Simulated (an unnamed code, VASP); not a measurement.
**Rh: VASP beside the unnamed code**

The input INCAR:

```
SYSTEM = Rh
PREC     = Accurate       ! precision mode
ENCUT    = 520            ! plane-wave cutoff, eV
EDIFF    = 1E-7           ! SCF threshold, eV
ISMEAR   = 0              ! smearing method
SIGMA    = 0.15           ! smearing width, eV
LREAL    = .FALSE.        ! projectors in reciprocal space
LASPH    = .TRUE.         ! aspherical terms in the spheres
NELM     = 80             ! most SCF steps
ALGO     = Fast           ! electronic algorithm
ISIF     = 2              ! what is computed and relaxed
LWAVE    = .FALSE.        ! write WAVECAR
LCHARG   = .FALSE.        ! write CHGCAR
GGA      = PS             ! functional
NBANDS   = 14             ! bands
```

KPOINTS

```
regular mesh
0
G
  28 28 28
  0 0 0
```

POSCAR

```
Rh
1.0
    0.0000000000      1.8427466658      1.8899965803
    1.8899965803      0.0000000000      1.8899965803
    1.8899965803      1.8427466658      0.0000000000
Rh
1
Direct
    0.0000000000      0.0000000000      0.0000000000
```

Input for the unnamed code:

```yaml
crystal:
  lattice:
    - [0.0, 1.8427466658, 1.8899965803]
    - [1.8899965803, 0.0, 1.8899965803]
    - [1.8899965803, 1.8427466658, 0.0]
  atoms:
    - { symbol: Rh, position: [0.0, 0.0, 0.0] }
basis:
  ecutwfc: 420
kpoints:
  mp_grid: { grid: [28, 28, 28] }
hamiltonian:
  xc: pbesol
scf:
  occupations: { method: gaussian, width: 0.15 }
output:
  forces: true
  stress: true
  eigenvalues: true
```

Change from the starting cell: strain -0.0250 x Voigt [0, 1, 0, 0, 0, 0], atoms carried along.

Alike in both runs: task single point; functional PBEsol; k mesh 28 × 28 × 28; occupations gaussian, width 0.15 eV; no spin polarisation.

|  | VASP | unnamed code |
| --- | --- | --- |
| version | VASP 6.6.1 | unnamed code |
| potentials or method | VASP PAW PBE potentials, release 64 (Rh_pv) | scalar-relativistic, plane waves, PAW |
| plane-wave cutoff (eV) | 520 | 420 |
| valence electrons in the cell | 15 | 17 |

|  | VASP | unnamed code | unnamed code less VASP |
| --- | --- | --- | --- |
| gap on the k mesh at the Fermi level (eV) | none | none | - |
| pressure (GPa) | 8.1 | 8.2 | +0.07 |
| traceless stress, the component that is largest in VASP (GPa) | 4.64 | 4.65 | +0.008 |

VASP's potentials were made for PBE, not for PBEsol. A gap of «none» marks a metal or a gap that the smearing closes. The functional is the same, so the differences come from potentials, cutoffs and numerics. VASP's potentials hold 15 valence electrons a cell and the unnamed code's 17, so a difference there can come from the potentials and not from the codes.

Cost of the runs:

|  | VASP | unnamed code |
| --- | --- | --- |
| wall time | not given | 35 s |
| run on | 1 core | 1 thread |
| processor | AMD EPYC 9R45 (Zen 5) | Intel Xeon at 2.5 GHz (Skylake/Cascade Lake) |
| launch command | `mpirun -np 1 vasp_std > vasp.out` | `dft run input.yaml --threads 1 --pin off --max-ram 2560MiB --backend cpu --events-out ev --progress --plain --runs-dir out` |

Each run was timed once on a host shared with other jobs, which can slow it. A run may also have computed things that aren't shown. The unnamed code was a development build. These times show the scale of the cost.
